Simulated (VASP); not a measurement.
PbS2: single point with r2SCAN+rVV10

The system is PbS2.

```
Pb S
1.0
     5.37408    0.00000    0.00000
     0.00000    7.05803    0.00000
     0.00000    0.00000    4.35698
Pb S
2 4
Direct
  0.50000 0.50000 0.50000
  0.00000 0.00000 0.00000
  0.64540 0.09706 0.50000
  0.35460 0.90294 0.50000
  0.14540 0.40294 0.00000
  0.85460 0.59706 0.00000
```

```yaml
Program: VASP 6.6.1
Task: single point
Functional: r2SCAN
Dispersion: rVV10
Potentials_or_basis: VASP PAW PBE potentials, release 64 (Pb_d, S)
Cutoff: 520 eV
k_mesh: 6 × 4 × 6
Occupations: fermi-dirac, width 0.03 eV
Spin: no spin polarisation
```

```
Pressure               : -0.1 GPa
Largest force          : 0.104 eV/Å
Band gap on the k mesh : 0.69 eV (least direct gap 1.18 eV)
```

Forces on the atoms (eV/Å):
```
Pb   0.000  0.000  0.000
Pb   0.000  0.000  0.000
S   -0.079 -0.067  0.000
S    0.079  0.067  0.000
S   -0.079  0.067  0.000
S    0.079 -0.067  0.000
```

Stress tensor (GPa, compression positive):
```
-0.16  0.00  0.00
 0.00 -0.11  0.00
 0.00  0.00  0.04
```

Levels at points of the mesh, in eV from the valence-band top:
| k point | band 24 | band 25 | band 26 | band 27 | band 28 | band 29 |
| --- | --- | --- | --- | --- | --- | --- |
| (0.00, 0.00, 0.00) | -1.22 | -0.96 | 0.00 | 1.43 | 1.72 | 1.79 |
| (0.50, 0.00, 0.00) | -1.99 | -1.20 | -1.20 | 0.69 | 0.69 | 2.94 |
| (0.00, 0.50, 0.00) | -1.74 | -1.09 | -1.09 | 1.66 | 1.66 | 2.82 |
| (0.50, 0.50, 0.00) | -2.52 | -2.13 | -2.13 | 1.29 | 1.29 | 2.31 |
| (0.00, 0.00, 0.50) | -2.75 | -1.72 | -1.72 | 1.10 | 1.10 | 3.47 |
| (0.50, 0.00, 0.50) | -1.23 | -0.07 | -0.07 | 1.18 | 1.18 | 2.83 |
| (0.00, 0.50, 0.50) | -3.00 | -2.98 | -2.98 | 2.09 | 2.09 | 2.22 |
| (0.50, 0.50, 0.50) | -2.10 | -0.91 | -0.91 | 1.89 | 1.89 | 2.98 |

Wall time 11 min on 1 thread of Intel(R) Xeon(R) Platinum 8488C (Sapphire Rapids), with other jobs on the host, peak memory 0.66 GiB.

Caveat: the PAW data sets were made with another functional, which shifts forces and pressure a little; spin-orbit coupling is left out, which moves the levels of the heavy elements. A k mesh can miss the band edges.
